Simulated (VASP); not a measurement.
# BP (Imm2) in VASP: notebook

The runs below take BP through single point, with PBEsol.

Program: VASP 6.6.1. These are calculated values, not measurements. Logs are shortened: lines on timing, memory, paths and dates and some standing lists are left out, and cuts for length are marked.

**1. The cell of the first run**

The structure is orthorhombic, space group Imm2 (No. 44). The conventional cell has a = 3.052 Å, b = 3.199 Å, c = 4.565 Å, α = 90.00°, β = 90.00°, γ = 90.00°. B (site symmetry mm2) has 4 P at 1.92 to 1.95 Å within 2.5 Å. Within 2.5 Å of P (site symmetry mm2) lie 4 B at 1.92 to 1.95 Å.

**2. Single point, PBEsol**

Input file INCAR:

```
PREC = Accurate ; ENCUT = 520
EDIFF = 1E-6 ; ISMEAR = 0
SIGMA = 0.02 ; LREAL = False
LASPH = True ; NELM = 80
ALGO = Normal ; ISIF = 2
LWAVE = False ; LCHARG = False
GGA = PS ; NBANDS = 16
```

Input file KPOINTS:

```
regular mesh
0
Gamma
  8 8 6
```

Input file POSCAR:

```
BP
1.0
    2.1583962207      2.1583962207      0.0000000000
   -2.2621087682      2.2621087682      0.0000000000
    0.0000000000      0.0000000000      4.5654919503
B P
2 2
Direct
    0.0000000000      0.0000000000      0.0023095247
    0.5000000000      0.5000000000      0.5023095247
    0.5000000000      0.0000000000      0.7476904753
    0.0000000000      0.5000000000      0.2476904753
```

Potentials or basis: VASP PAW PBE potentials, release 64 (B, P).

Started as:

```
$ cat potpaw_PBE.64/B/POTCAR potpaw_PBE.64/P/POTCAR > POTCAR
$ mpirun -np 1 vasp_std > vasp.out
```

OUTCAR:

```text
PREC = Accurate
   ENCUT = 520
   EDIFF = 1E-6
   ISMEAR = 0
   LREAL = False
   LASPH = True
   NELM = 80
   ISIF = 2
   GGA = PS

 ion  position               nearest neighbor table
   1  0.000  0.000  0.002-   3 1.92   3 1.92   4 1.95   4 1.95
   2  0.500  0.500  0.502-   4 1.92   4 1.92   3 1.95   3 1.95
   3  0.500  0.000  0.748-   1 1.92   1 1.92   2 1.95   2 1.95
   4  0.000  0.500  0.248-   2 1.92   2 1.92   1 1.95   1 1.95

  LATTYP: Found a simple orthorhombic cell.
 ALAT       =     3.0524332083
 B/A-ratio  =     1.0480507455
 C/A-ratio  =     1.4956893857

  Lattice vectors:

 A1 = (   2.1583962207,   2.1583962207,   0.0000000000)
 A2 = (  -2.2621087682,   2.2621087682,   0.0000000000)
 A3 = (   0.0000000000,   0.0000000000,   4.5654919503)

Analysis of symmetry for initial positions (statically):
=====================================================================
 Subroutine PRICEL returns following result:

  LATTYP: Found a body centered orthorhombic cell.
 ALAT       =     3.0524332083
 B/A-ratio  =     1.0480507455
 C/A-ratio  =     1.4956893857

  Lattice vectors:

 A1 = (   0.0518562737,  -2.2102524944,  -2.2827459751)
 A2 = (  -0.0518562737,   2.2102524944,  -2.2827459752)
 A3 = (   2.2102524945,  -0.0518562738,   2.2827459751)

   2 primitive cells build up your supercell.

 Routine SETGRP: Setting up the symmetry group for a
 simple orthorhombic supercell.

 Subroutine GETGRP returns: Found  4 space group operations
 (whereof  4 operations were pure point group operations)
 out of a pool of  8 trial point group operations.

The static configuration has the point symmetry C_2v.

Analysis of symmetry for dynamics (positions and initial velocities):
=====================================================================
 Subroutine PRICEL returns following result:

  LATTYP: Found a body centered orthorhombic cell.
 ALAT       =     3.0524332083
 B/A-ratio  =     1.0480507455
 C/A-ratio  =     1.4956893857

  Lattice vectors:

 A1 = (   0.0518562737,  -2.2102524944,  -2.2827459751)
 A2 = (  -0.0518562737,   2.2102524944,  -2.2827459752)
 A3 = (   2.2102524945,  -0.0518562738,   2.2827459751)

   2 primitive cells build up your supercell.

 Routine SETGRP: Setting up the symmetry group for a
 simple orthorhombic supercell.

 Subroutine GETGRP returns: Found  4 space group operations
 (whereof  4 operations were pure point group operations)
 out of a pool of  8 trial point group operations.

The dynamic configuration has the point symmetry C_2v.

 Subroutine INISYM returns: Found  4 space group operations
 (whereof  4 operations are pure point group operations),
 and found     2 'primitive' translations

----------------------------------------------------------------------------------------

                                     Primitive cell

  volume of cell :      22.2911

  direct lattice vectors                    reciprocal lattice vectors
     0.051856274 -2.210252494 -2.282745975     0.221032696 -0.221032696 -0.219034446
    -0.051856274  2.210252494 -2.282745975     0.231653482  0.231653482 -0.219034446
     2.210252494 -0.051856274  2.282745975     0.452686178  0.010620786  0.000000000

  length of vectors
     3.177866320  3.177866320  3.177866320     0.381689657  0.394084712  0.452810752

  position of ions in fractional coordinates (direct lattice)
     0.997690475  0.997690475  0.000000000
     0.252309525  0.752309525  0.500000000

  ion indices of the primitive-cell ions
   primitive index   ion index
                 1           1
                 2           4

----------------------------------------------------------------------------------------

 KPOINTS: regular mesh

Automatic generation of k-mesh.
 Grid dimensions read from file:
 generate k-points for:    8    8    6

 Generating k-lattice:

  Cartesian coordinates                     Fractional coordinates (reciprocal lattice)
     0.028956685  0.028956685  0.000000000     0.125000000  0.000000000  0.000000000
    -0.027629087  0.027629087  0.000000000     0.000000000  0.125000000  0.000000000
     0.000000000  0.000000000  0.036505741     0.000000000  0.000000000  0.166666667

  Length of vectors
     0.040950937  0.039073430  0.036505741

  Shift w.r.t. Gamma in fractional coordinates (k-lattice)
     0.000000000  0.000000000  0.000000000

 Subroutine IBZKPT returns following result:
 ===========================================

 Found    100 irreducible k-points:

 Following reciprocal coordinates:
            Coordinates               Weight
  0.000000  0.000000  0.000000      1.000000
  0.125000  0.000000  0.000000      2.000000
  0.250000  0.000000  0.000000      2.000000
  0.375000  0.000000  0.000000      2.000000
  0.500000  0.000000  0.000000      1.000000
  0.000000  0.125000  0.000000      2.000000
[... 16 lines left out ...]
  0.250000  0.500000  0.000000      2.000000
  0.375000  0.500000  0.000000      2.000000
 [... further k-points ...]
   k-points           NKPTS =    100   k-points in BZ     NKDIM =    100   number of bands    NBANDS=     16
   number of dos      NEDOS =    301   number of ions     NIONS =      4
   total plane-waves  NPLWV =  20736
   dimension x,y,z NGX =    24 NGY =   24 NGZ =   36
   dimension x,y,z NGXF=    48 NGYF=   48 NGZF=   72
   ions per type =               2   2
   NGX,Y,Z   is equivalent  to a cutoff of  13.07, 12.47, 13.11 a.u.
   NGXF,Y,Z  is equivalent  to a cutoff of  26.14, 24.94, 26.22 a.u.
 SYSTEM =  unknown system
   PREC   = accura    normal or accurate (medium, high low for compatibility)
   ISTART =      0    job   : 0-new  1-cont  2-samecut
   ICHARG =      2    charge: 1-file 2-atom 10-const
   ISPIN  =      1    spin polarized calculation?
   LNONCOLLINEAR =      F non collinear calculations
   LSORBIT =      F    spin-orbit coupling
   LASPH  =      T    aspherical Exc in radial PAW
   ENCUT  =  520.0 eV  38.22 Ry    6.18 a.u.   5.68  5.95  8.49*2*pi/ulx,y,z
   NELM   =     80;   NELMIN=  2; NELMDL= -5     # of ELM steps
   EDIFF  = 0.1E-05   stopping-criterion for ELM
   LREAL  =      F    real-space projection
   EDIFFG = 0.1E-04   stopping-criterion for IOM
   NSW    =      0    number of steps for IOM
   IBRION =     -1    ionic relax: 0-MD 1-quasi-New 2-CG
   NFREE  =      0    steps in history (QN), initial steepest desc. (CG)
   ISIF   =      2    stress and relaxation
   ISYM   =      2    0-nonsym 1-usesym 2-fastsym
   POTIM  = 0.5000    time-step for ionic-motion
   TEBEG  =    0.0;   TEEND  =   0.0 temperature during run
   PSTRESS=    0.0 pullay stress
   NELECT =      16.0000    total number of electrons
   NUPDOWN=      -1.0000    fix difference up-down
   EMIN   =  10.00;   EMAX   =-10.00  energy-range for DOS
   EFERMI =   0.00;   METHOD = LEGACY
   ISMEAR =     0;   SIGMA  =   0.02  broadening in eV -4-tet -1-fermi 0-gaus
   EFERMI_NEDOS =   21; number of points for ismear=-14 and -15
   IALGO  =     38    algorithm
   IMIX   =      4    mixing-type and parameters
     AMIX     =   0.40;   BMIX     =  1.00
     AMIX_MAG =   1.60;   BMIX_MAG =  1.00
  volume/ion in A,a.u.               =      11.15        75.21
  Fermi-wavevector in a.u.,A,eV,Ry     =   1.163396  2.198499 18.415340  1.353489
  Thomas-Fermi vector in A             =   2.299946
   LORBIT       =      0    0 simple, 1 ext, 2 COOP (PROOUT), +10 PAW based schemes
   GGA     = PS    functional components
   LHFCALC =     F    Hartree Fock is set to
   AEXX    =    0.0000 exact exchange contribution
   IVDW    =     0    specifies the selected vdW correction
   LEPSILON=     F    determine dielectric tensor
   LRPA    =     F    only Hartree local field effects (RPA)
 non-spin polarized calculation
 Gauss-broadening in eV      SIGMA  =   0.02
  energy-cutoff  :      520.00
  volume of cell :       44.58
 maximum number of plane-waves:      1230
 NGX is ok and might be reduce to    24
   NGX = 11   NGY = 11   NGZ = 17

 number of electron      15.9999999 magnetization

 Free energy of the ion-electron system (eV)
  ---------------------------------------------------
  ext. energy  EPLUGINS =         0.00000000
  ---------------------------------------------------
  free energy    TOTEN  =       -27.22176654 eV

  energy without entropy =      -27.22176654  energy(sigma->0) =      -27.22176654

 E-fermi :   8.4688     XC(G=0): -11.2463

 val. band max:        8.3745560025   @ k =   0.0000   0.0000   0.0000
 cond. band min:       8.9489646759   @ k =   0.3750   0.3750   0.0000
 fundamental gap:      0.5744086734
 Fermi energy:         8.4687986856

 k-point     1 :       0.0000    0.0000    0.0000
  band No.  band energies     occupation
      1      -7.9545      2.00000
      2      -3.0685      2.00000
      3      -1.0703      2.00000
      4       3.4755      2.00000
      5       4.3494      2.00000
      6       7.7220      2.00000
[... 8 lines left out ...]
     15      19.5781      0.00000
     16      19.7549      0.00000

 k-point     2 :       0.1250    0.0000    0.0000
  band No.  band energies     occupation
      1      -7.7430      2.00000
      2      -2.9384      2.00000
      3      -0.9226      2.00000
      4       3.1223      2.00000
      5       3.6540      2.00000
      6       7.0288      2.00000
[... 8 lines left out ...]
     15      19.2530      0.00000
     16      19.8621      0.00000

 k-point     3 :       0.2500    0.0000    0.0000
  band No.  band energies     occupation
      1      -7.1147      2.00000
      2      -2.7533      2.00000
      3      -0.5609      2.00000
      4       1.4661      2.00000
      5       4.1735      2.00000
      6       4.9630      2.00000
[... 8 lines left out ...]
     15      17.6534      0.00000
     16      18.0362      0.00000
[... 362 lines left out ...]
 k-point    23 :       0.2500    0.5000    0.0000
  band No.  band energies     occupation
      1      -4.3181      2.00000
      2      -4.3181      2.00000
      3       1.1735      2.00000
      4       1.1735      2.00000
      5       2.7805      2.00000
      6       2.7805      2.00000
[... 8 lines left out ...]
     15      18.3968      0.00000
     16      18.3968      0.00000

 k-point    24 :       0.3750    0.5000    0.0000
  band No.  band energies     occupation
      1      -3.4063      2.00000
      2      -3.4063      2.00000
      3       0.1448      2.00000
      4       0.1448      2.00000
      5       3.3046      2.00000
      6       3.3046      2.00000
[... 8 lines left out ...]
     15      20.0418      0.00000
     16      20.0418      0.00000

 [... further k-points ...]
[... 5 lines left out ...]
  --------------------------------------------------------------------------------------
  -------------------------------------------------------------------------------------
  Total        2.7429805      2.7429805      0.0309048      2.7239278      0.0000000      0.0000000
  in kB       98.5759737     98.5759737      1.1106420     97.8912644      0.0000000      0.0000000
  external PRESSURE =      66.0875298 kB  Pullay stress =       0.0000000 kB

 VOLUME and BASIS-vectors are now :
 -----------------------------------------------------------------------------
  energy-cutoff  :      520.00
  volume of cell :       44.58
      direct lattice vectors                 reciprocal lattice vectors
     2.158396221  2.158396221  0.000000000     0.231653482  0.231653482  0.000000000
    -2.262108768  2.262108768  0.000000000    -0.221032696  0.221032696  0.000000000
     0.000000000  0.000000000  4.565491950     0.000000000  0.000000000  0.219034446

 POSITION                                       TOTAL-FORCE (eV/Angst)
 -----------------------------------------------------------------------------------
      0.00000      0.00000      0.01054        -0.000000     -0.000000      0.001615
     -0.05186      2.21025      2.29329         0.000000      0.000000      0.001615
      1.07920      1.07920      3.41357        -0.000000     -0.000000     -0.001615
     -1.13105      1.13105      1.13083        -0.000000     -0.000000     -0.001615
 -----------------------------------------------------------------------------------
    total drift:                               -0.000000      0.000000     -0.000071

  FREE ENERGIE OF THE ION-ELECTRON SYSTEM (eV)
  ---------------------------------------------------
  free  energy   TOTEN  =       -27.2217665369 eV

  energy  without entropy=      -27.2217665369  energy(sigma->0) =      -27.22176654
```

It took 16 s on 1 thread of Intel Xeon 6975P-C (Granite Rapids), shared host; peak memory 0.18 GiB.

Results:

```
Free energy            : -27.2218 eV
Pressure               : 6.6 GPa
Band gap on the k mesh : 0.57 eV
```

Caveat: the PAW data sets were made with another functional, which shifts forces and pressure a little. A k mesh can miss the band edges.

**3. Single point, PBEsol (uniaxial strain along a: -3.0 %, then relaxed in part)**

Input file INCAR:

```
SYSTEM = BP
PREC = Accurate ; ENCUT = 520
EDIFF = 1E-6 ; ISMEAR = 0
SIGMA = 0.02 ; LREAL = .FALSE.
LASPH = .TRUE. ; NELM = 80
ALGO = Normal ; ISIF = 2
LWAVE = .FALSE. ; LCHARG = .TRUE.
GGA = PS ; LELF = .TRUE.
LVHAR = .TRUE. ; NBANDS = 16
```

Input file KPOINTS:

```
Automatic mesh
0
G
  8 8 6
  0 0 0
```

Input file POSCAR:

```
BP
1.0
    2.1922977320      2.1922977320      0.0000000000
   -2.2614964351      2.2614964351      0.0000000000
    0.0000000000      0.0000000000      4.5504070833
B P
2 2
Direct
    0.0000000000      0.0000000000      0.0014942208
    0.5000000000      0.5000000000      0.5014942208
    0.5000000000      0.0000000000      0.7485057792
    0.0000000000      0.5000000000      0.2485057792
```

Potentials or basis: VASP PAW PBE potentials, release 64 (B, P).

Started as:

```
$ cat potpaw_PBE.64/B/POTCAR potpaw_PBE.64/P/POTCAR > POTCAR
$ mpirun -np 1 vasp_std > vasp.out
```

OUTCAR:

```text
SYSTEM = BP
   PREC = Accurate
   ENCUT = 520
   EDIFF = 1E-6
   ISMEAR = 0
   LREAL = .FALSE.
   LASPH = .TRUE.
   NELM = 80
   ISIF = 2
   GGA = PS

 ion  position               nearest neighbor table
   1  0.000  0.000  0.001-   3 1.93   3 1.93   4 1.95   4 1.95
   2  0.500  0.500  0.501-   4 1.93   4 1.93   3 1.95   3 1.95
   3  0.500  0.000  0.749-   1 1.93   1 1.93   2 1.95   2 1.95
   4  0.000  0.500  0.249-   2 1.93   2 1.93   1 1.95   1 1.95

  LATTYP: Found a simple orthorhombic cell.
 ALAT       =     3.1003771854
 B/A-ratio  =     1.0315644641
 C/A-ratio  =     1.4676946743

  Lattice vectors:

 A1 = (   2.1922977320,   2.1922977320,   0.0000000000)
 A2 = (  -2.2614964351,   2.2614964351,   0.0000000000)
 A3 = (   0.0000000000,   0.0000000000,   4.5504070833)

Analysis of symmetry for initial positions (statically):
=====================================================================
 Subroutine PRICEL returns following result:

  LATTYP: Found a body centered orthorhombic cell.
 ALAT       =     3.1003771854
 B/A-ratio  =     1.0315644641
[... 188 lines left out ...]
  free energy    TOTEN  =       -27.29209191 eV

  energy without entropy =      -27.29209191  energy(sigma->0) =      -27.29209191

 E-fermi :   8.1918     XC(G=0): -11.1944

 val. band max:        8.0737776325   @ k =   0.0000   0.0000   0.0000
 cond. band min:       8.8582518892   @ k =   0.3750   0.3750   0.0000
 fundamental gap:      0.7844742567
 Fermi energy:         8.1917807745

 k-point     1 :       0.0000    0.0000    0.0000
  band No.  band energies     occupation
      1      -7.9901      2.00000
      2      -3.0824      2.00000
      3      -1.0877      2.00000
      4       3.4348      2.00000
      5       3.9968      2.00000
      6       7.6673      2.00000
[... 433 lines left out ...]
      3      -0.0289      2.00000
      4      -0.0289      2.00000
      5       3.2506      2.00000
      6       3.2506      2.00000
[... 8 lines left out ...]
     15      19.5646      0.00000
     16      19.5646      0.00000

 [... further k-points ...]
[... 5 lines left out ...]
  --------------------------------------------------------------------------------------
  -------------------------------------------------------------------------------------
  Total        1.7885954      1.7885954      0.0301893      1.7664918      0.0000000      0.0000000
  in kB       63.5107161     63.5107161      1.0719847     62.7258463      0.0000000      0.0000000
  external PRESSURE =      42.6978057 kB  Pullay stress =       0.0000000 kB

 VOLUME and BASIS-vectors are now :
 -----------------------------------------------------------------------------
  energy-cutoff  :      520.00
  volume of cell :       45.12
      direct lattice vectors                 reciprocal lattice vectors
     2.192297732  2.192297732  0.000000000     0.228071212  0.228071212  0.000000000
    -2.261496435  2.261496435  0.000000000    -0.221092544  0.221092544  0.000000000
     0.000000000  0.000000000  4.550407083     0.000000000  0.000000000  0.219760558

 POSITION                                       TOTAL-FORCE (eV/Angst)
 -----------------------------------------------------------------------------------
      0.00000      0.00000      0.00680        -0.000000     -0.000000      0.001064
     -0.03460      2.22690      2.28200         0.000000      0.000000      0.001064
      1.09615      1.09615      3.40601         0.000000      0.000000     -0.001064
     -1.13075      1.13075      1.13080         0.000000      0.000000     -0.001064
 -----------------------------------------------------------------------------------
    total drift:                                0.000000     -0.000000     -0.000217

  FREE ENERGIE OF THE ION-ELECTRON SYSTEM (eV)
  ---------------------------------------------------
  free  energy   TOTEN  =       -27.2920919147 eV

  energy  without entropy=      -27.2920919147  energy(sigma->0) =      -27.29209191
```

stdout:

```text
POSCAR found type information on POSCAR B P
 POSCAR found :  2 types and       4 ions
 scaLAPACK will be used
 -----------------------------------------------------------------------------
|                                                                             |
|                                                                             |
|     You enforced a specific xc type in the INCAR file but a different       |
|     I HOPE YOU KNOW WHAT YOU ARE DOING!                                     |
|                                                                             |
 -----------------------------------------------------------------------------

 LDA part: xc-table for (Slater+PW92), standard interpolation
 POSCAR, INCAR and KPOINTS ok, starting setup
 FFT: planning ... GRIDC
 FFT: planning ... GRID_SOFT
 FFT: planning ... GRID
 WAVECAR not read
 entering main loop
```

It took 17 s on 1 thread of Intel Xeon 6975P-C (Granite Rapids), shared host; peak memory 0.18 GiB.

Results:

```
Free energy            : -27.2921 eV
Pressure               : 4.3 GPa
Band gap on the k mesh : 0.78 eV
```

Stress tensor (GPa, compression positive):
```
6.35 6.27 0.00
6.27 6.35 0.00
0.00 0.00 0.11
```

Levels at points of the mesh, in eV from the valence-band top:
| k point | band 6 | band 7 | band 8 | band 9 | band 10 | band 11 |
| --- | --- | --- | --- | --- | --- | --- |
| (0.00, 0.00, 0.00) | -0.41 | -0.34 | 0.00 | 0.86 | 1.66 | 2.87 |
| (0.50, 0.00, 0.00) | -5.76 | -2.25 | -2.25 | 3.55 | 3.55 | 6.08 |
| (0.00, 0.50, 0.00) | -5.89 | -1.90 | -1.90 | 3.98 | 3.98 | 6.36 |
| (0.50, 0.50, 0.00) | -4.61 | -4.57 | -4.57 | 0.83 | 0.83 | 1.14 |
| (0.00, 0.00, 0.50) | -3.23 | -2.71 | -2.71 | 1.61 | 1.61 | 4.63 |
| (0.50, 0.00, 0.50) | -2.26 | -2.07 | -2.07 | 3.46 | 3.46 | 4.33 |
| (0.00, 0.50, 0.50) | -2.15 | -1.73 | -1.73 | 3.67 | 3.67 | 4.55 |
| (0.50, 0.50, 0.50) | -6.19 | -5.97 | -5.97 | 4.77 | 4.77 | 6.22 |

Caveat: the cell differs from its parent crystal (uniaxial strain along a: -3.0 %, then relaxed in part); the PAW data sets were made with another functional, which shifts forces and pressure a little.

(Part 1 of 2 ends here.)
